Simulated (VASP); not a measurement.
# Cl (Cmce) in VASP: further runs

Cl is run at these levels: PBEsol; tasks: single point, relaxation of cell and atoms.

All numbers are computed with VASP 6.6.1; they aren't measurements. Logs are shortened: lines on timing, memory, paths and dates and some standing lists are left out, and cuts for length are marked.

## Step 1: The cell of the first run

The structure is orthorhombic, space group Cmce (No. 64). The conventional cell has a = 6.939 Å, b = 3.882 Å, c = 7.999 Å, α = 90.00°, β = 90.00°, γ = 90.00°. Within 2.7 Å of Cl (site symmetry m) lie 1 Cl at 2.03 Å.

## Step 2: Single point, PBEsol

INCAR reads:

```
PREC     = Accurate       # precision mode
ENCUT    = 520            # plane-wave cutoff, eV
EDIFF    = 1E-6           # SCF threshold, eV
ISMEAR   = 0              # smearing method
SIGMA    = 0.02           # smearing width, eV
LREAL    = F              # projectors in reciprocal space
LASPH    = T              # aspherical terms in the spheres
NELM     = 60             # most SCF steps
ALGO     = Normal         # electronic algorithm
ISIF     = 2              # what is computed and relaxed
LWAVE    = F              # write WAVECAR
LCHARG   = F              # write CHGCAR
GGA      = PS             # functional
NBANDS   = 22             # bands
```

KPOINTS reads:

```
Automatic mesh
0
Gamma
  8 8 4
```

POSCAR reads:

```
Cl
1.0
    3.4696163343     -1.9409184807      0.0000000000
    3.4696163343      1.9409184807      0.0000000000
    0.0000000000      0.0000000000      7.9993058214
Cl
4
Direct
    0.8732164960      0.1267835040      0.1112270231
    0.6267835040      0.3732164960      0.6112270231
    0.1267835040      0.8732164960      0.8887729769
    0.3732164960      0.6267835040      0.3887729769
```

Potentials or basis: VASP PAW PBE potentials, release 64 (Cl).

The run is started by

```
> cat potpaw_PBE.64/Cl/POTCAR > POTCAR
> mpirun -np 1 vasp_std > vasp.out
```

OUTCAR:

```text
PREC = Accurate
   ENCUT = 520
   EDIFF = 1E-6
   ISMEAR = 0
   LREAL = F
   LASPH = T
   NELM = 60
   ISIF = 2
   GGA = PS

 ion  position               nearest neighbor table
   1  0.873  0.127  0.111-   3 2.03
   2  0.627  0.373  0.611-   4 2.03
   3  0.127  0.873  0.889-   1 2.03
   4  0.373  0.627  0.389-   2 2.03

  LATTYP: Found a base centered orthorhombic cell.
 ALAT       =     3.8818369614
 B/A-ratio  =     1.7876156927
 C/A-ratio  =     2.0607011322

  Lattice vectors:

 A1 = (  -3.4696163343,  -1.9409184807,   0.0000000000)
 A2 = (   3.4696163343,  -1.9409184807,   0.0000000000)
 A3 = (   0.0000000000,   0.0000000000,   7.9993058214)

Analysis of symmetry for initial positions (statically):
=====================================================================
 Subroutine PRICEL returns:
 Original cell was already a primitive cell.

 Routine SETGRP: Setting up the symmetry group for a
 base centered orthorhombic supercell.

 Subroutine GETGRP returns: Found  8 space group operations
 (whereof  4 operations were pure point group operations)
 out of a pool of  8 trial point group operations.

The static configuration has the point symmetry C_2h.
 The point group associated with its full space group is D_2h.

Analysis of symmetry for dynamics (positions and initial velocities):
=====================================================================
 Subroutine PRICEL returns:
 Original cell was already a primitive cell.

 Routine SETGRP: Setting up the symmetry group for a
 base centered orthorhombic supercell.

 Subroutine GETGRP returns: Found  8 space group operations
 (whereof  4 operations were pure point group operations)
 out of a pool of  8 trial point group operations.

The dynamic configuration has the point symmetry C_2h.
 The point group associated with its full space group is D_2h.

 Subroutine INISYM returns: Found  8 space group operations
 (whereof  4 operations are pure point group operations),
 and found     1 'primitive' translations

----------------------------------------------------------------------------------------

                                     Primitive cell

  volume of cell :     107.7385

  direct lattice vectors                    reciprocal lattice vectors
     3.469616334 -1.940918481  0.000000000     0.144108153 -0.257609995  0.000000000
     3.469616334  1.940918481  0.000000000     0.144108153  0.257609995  0.000000000
     0.000000000  0.000000000  7.999305821     0.000000000  0.000000000  0.125010847

  length of vectors
     3.975600842  3.975600842  7.999305821     0.295178030  0.295178030  0.125010847

  position of ions in fractional coordinates (direct lattice)
     0.873216496  0.126783504  0.111227023
     0.626783504  0.373216496  0.611227023
     0.126783504  0.873216496  0.888772977
     0.373216496  0.626783504  0.388772977

  ion indices of the primitive-cell ions
   primitive index   ion index
                 1           1
                 2           2
                 3           3
                 4           4

----------------------------------------------------------------------------------------

 KPOINTS: Automatic mesh

Automatic generation of k-mesh.
 Grid dimensions read from file:
 generate k-points for:    8    8    4

 Generating k-lattice:

  Cartesian coordinates                     Fractional coordinates (reciprocal lattice)
     0.018013519 -0.032201249  0.000000000     0.125000000  0.000000000  0.000000000
     0.018013519  0.032201249  0.000000000     0.000000000  0.125000000  0.000000000
     0.000000000  0.000000000  0.031252712     0.000000000  0.000000000  0.250000000

  Length of vectors
     0.036897254  0.036897254  0.031252712

  Shift w.r.t. Gamma in fractional coordinates (k-lattice)
     0.000000000  0.000000000  0.000000000

 Subroutine IBZKPT returns following result:
 ===========================================

 Found     63 irreducible k-points:

 Following reciprocal coordinates:
            Coordinates               Weight
  0.000000  0.000000  0.000000      1.000000
  0.125000  0.000000  0.000000      4.000000
  0.250000  0.000000  0.000000      4.000000
  0.375000  0.000000  0.000000      4.000000
  0.500000  0.000000  0.000000      2.000000
  0.125000  0.125000  0.000000      2.000000
[... 16 lines left out ...]
  0.125000  0.000000  0.250000      8.000000
  0.250000  0.000000  0.250000      8.000000
 [... further k-points ...]
   k-points           NKPTS =     63   k-points in BZ     NKDIM =     63   number of bands    NBANDS=     22
   number of dos      NEDOS =    301   number of ions     NIONS =      4
   total plane-waves  NPLWV =  54000
   dimension x,y,z NGX =    30 NGY =   30 NGZ =   60
   dimension x,y,z NGXF=    60 NGYF=   60 NGZF=  120
   ions per type =               4
   NGX,Y,Z   is equivalent  to a cutoff of  12.54, 12.54, 12.47 a.u.
   NGXF,Y,Z  is equivalent  to a cutoff of  25.09, 25.09, 24.94 a.u.
 SYSTEM =  unknown system
   PREC   = accura    normal or accurate (medium, high low for compatibility)
   ISTART =      0    job   : 0-new  1-cont  2-samecut
   ICHARG =      2    charge: 1-file 2-atom 10-const
   ISPIN  =      1    spin polarized calculation?
   LNONCOLLINEAR =      F non collinear calculations
   LSORBIT =      F    spin-orbit coupling
   LASPH  =      T    aspherical Exc in radial PAW
   ENCUT  =  520.0 eV  38.22 Ry    6.18 a.u.   7.39  7.39 14.87*2*pi/ulx,y,z
   NELM   =     60;   NELMIN=  2; NELMDL= -5     # of ELM steps
   EDIFF  = 0.1E-05   stopping-criterion for ELM
   LREAL  =      F    real-space projection
   EDIFFG = 0.1E-04   stopping-criterion for IOM
   NSW    =      0    number of steps for IOM
   IBRION =     -1    ionic relax: 0-MD 1-quasi-New 2-CG
   NFREE  =      0    steps in history (QN), initial steepest desc. (CG)
   ISIF   =      2    stress and relaxation
   ISYM   =      2    0-nonsym 1-usesym 2-fastsym
   POTIM  = 0.5000    time-step for ionic-motion
   TEBEG  =    0.0;   TEEND  =   0.0 temperature during run
   PSTRESS=    0.0 pullay stress
   NELECT =      28.0000    total number of electrons
   NUPDOWN=      -1.0000    fix difference up-down
   EMIN   =  10.00;   EMAX   =-10.00  energy-range for DOS
   EFERMI =   0.00;   METHOD = LEGACY
   ISMEAR =     0;   SIGMA  =   0.02  broadening in eV -4-tet -1-fermi 0-gaus
   EFERMI_NEDOS =   21; number of points for ismear=-14 and -15
   IALGO  =     38    algorithm
   IMIX   =      4    mixing-type and parameters
     AMIX     =   0.40;   BMIX     =  1.00
     AMIX_MAG =   1.60;   BMIX_MAG =  1.00
  volume/ion in A,a.u.               =      26.93       181.76
  Fermi-wavevector in a.u.,A,eV,Ry     =   1.044729  1.974252 14.850209  1.091460
  Thomas-Fermi vector in A             =   2.179495
   LORBIT       =      0    0 simple, 1 ext, 2 COOP (PROOUT), +10 PAW based schemes
   GGA     = PS    functional components
   LHFCALC =     F    Hartree Fock is set to
   AEXX    =    0.0000 exact exchange contribution
   IVDW    =     0    specifies the selected vdW correction
   LEPSILON=     F    determine dielectric tensor
   LRPA    =     F    only Hartree local field effects (RPA)
 non-spin polarized calculation
 Gauss-broadening in eV      SIGMA  =   0.02
  energy-cutoff  :      520.00
  volume of cell :      107.74
 maximum number of plane-waves:      2931
 NGX is ok and might be reduce to    30

 number of electron      27.9999996 magnetization

 Free energy of the ion-electron system (eV)
  ---------------------------------------------------
  ext. energy  EPLUGINS =         0.00000000
  ---------------------------------------------------
  free energy    TOTEN  =        -8.05873007 eV

  energy without entropy =       -8.05873007  energy(sigma->0) =       -8.05873007

 E-fermi :   0.1872     XC(G=0):  -8.2375

 val. band max:        0.0999656155   @ k =   0.0000   0.0000   0.0000
 cond. band min:       2.1711808606   @ k =   0.0000   0.0000   0.0000
 fundamental gap:      2.0712152451
 Fermi energy:         0.1871721455

 k-point     1 :       0.0000    0.0000    0.0000
  band No.  band energies     occupation
      1     -16.7917      2.00000
      2     -16.3281      2.00000
      3     -13.1835      2.00000
      4     -11.9488      2.00000
      5      -5.8825      2.00000
      6      -4.1905      2.00000
[... 14 lines left out ...]
     21      10.9933      0.00000
     22      11.0823      0.00000

 k-point     2 :       0.1250    0.0000    0.0000
  band No.  band energies     occupation
      1     -16.7460      2.00000
      2     -16.3134      2.00000
      3     -13.1383      2.00000
      4     -12.0032      2.00000
      5      -5.8736      2.00000
      6      -4.3114      2.00000
[... 14 lines left out ...]
     21      10.4190      0.00000
     22      10.8857      0.00000

 k-point     3 :       0.2500    0.0000    0.0000
  band No.  band energies     occupation
      1     -16.6246      2.00000
      2     -16.2850      2.00000
      3     -13.0119      2.00000
      4     -12.1550      2.00000
      5      -5.8496      2.00000
      6      -4.6864      2.00000
[... 14 lines left out ...]
     21      10.0906      0.00000
     22      10.8429      0.00000

 k-point     4 :       0.3750    0.0000    0.0000
  band No.  band energies     occupation
      1     -16.4713      2.00000
      2     -16.2826      2.00000
      3     -12.8268      2.00000
      4     -12.3705      2.00000
      5      -5.7797      2.00000
      6      -5.1823      2.00000
[... 14 lines left out ...]
     21      10.6135      0.00000
     22      11.4101      0.00000

 k-point     5 :       0.5000    0.0000    0.0000
  band No.  band energies     occupation
      1     -16.3438      2.00000
      2     -16.3438      2.00000
      3     -12.6057      2.00000
      4     -12.6057      2.00000
      5      -5.5750      2.00000
      6      -5.5750      2.00000
[... 417 lines left out ...]
 k-point    22 :       0.0000    0.0000    0.2500
  band No.  band energies     occupation
      1     -16.7350      2.00000
      2     -16.4105      2.00000
      3     -13.0045      2.00000
      4     -12.1388      2.00000
      5      -5.6536      2.00000
      6      -4.4955      2.00000
[... 14 lines left out ...]
     21      10.9828      0.00000
     22      11.0154      0.00000

 k-point    23 :       0.1250    0.0000    0.2500
  band No.  band energies     occupation
      1     -16.6925      2.00000
      2     -16.3892      2.00000
      3     -12.9732      2.00000
      4     -12.1764      2.00000
      5      -5.6651      2.00000
      6      -4.5912      2.00000
[... 14 lines left out ...]
     21      10.3447      0.00000
     22      10.7977      0.00000

 k-point    24 :       0.2500    0.0000    0.2500
  band No.  band energies     occupation
      1     -16.5810      2.00000
      2     -16.3422      2.00000
      3     -12.8871      2.00000
      4     -12.2838      2.00000
      5      -5.6801      2.00000
      6      -4.8352      2.00000
[... 14 lines left out ...]
     21      10.2228      0.00000
     22      10.4436      0.00000

 [... further k-points ...]
[... 5 lines left out ...]
  --------------------------------------------------------------------------------------
  -------------------------------------------------------------------------------------
  Total       -0.0460329     -0.1239621     -0.3904978      0.0000000      0.0000000      0.0000000
  in kB       -0.6845545     -1.8434376     -5.8070845      0.0000000      0.0000000      0.0000000
  external PRESSURE =      -2.7783589 kB  Pullay stress =       0.0000000 kB

 VOLUME and BASIS-vectors are now :
 -----------------------------------------------------------------------------
  energy-cutoff  :      520.00
  volume of cell :      107.74
      direct lattice vectors                 reciprocal lattice vectors
     3.469616334 -1.940918481  0.000000000     0.144108153 -0.257609995  0.000000000
     3.469616334  1.940918481  0.000000000     0.144108153  0.257609995  0.000000000
     0.000000000  0.000000000  7.999305821     0.000000000  0.000000000  0.125010847

 POSITION                                       TOTAL-FORCE (eV/Angst)
 -----------------------------------------------------------------------------------
      3.46962     -1.44877      0.88974         0.000000     -0.066629     -0.128717
      3.46962     -0.49215      4.88939         0.000000      0.066629     -0.128717
      3.46962      1.44877      7.10957         0.000000      0.066629      0.128717
      3.46962      0.49215      3.10991         0.000000     -0.066629      0.128717
 -----------------------------------------------------------------------------------
    total drift:                                0.000000     -0.000000      0.000000

  FREE ENERGIE OF THE ION-ELECTRON SYSTEM (eV)
  ---------------------------------------------------
  free  energy   TOTEN  =        -8.0587300652 eV

  energy  without entropy=       -8.0587300652  energy(sigma->0) =       -8.05873007
```

It took 2.2 min on 1 thread of Intel Xeon 6975P-C, shared host; peak memory 0.26 GiB.

Results:

```
Free energy            : -8.0587 eV
Pressure               : -0.3 GPa
Largest force          : 0.145 eV/Å
Band gap on the k mesh : 2.07 eV
```

Forces on the atoms (eV/Å):
```
Cl   0.000 -0.067 -0.129
Cl   0.000  0.067 -0.129
Cl   0.000  0.067  0.129
Cl   0.000 -0.067  0.129
```

Caveat: this functional lacks dispersion, which holds the molecules together, so the pressure and a relaxed volume are unreliable; the PAW data sets were made with another functional, which shifts forces and pressure a little.

(Part 1 of 2 ends here.)
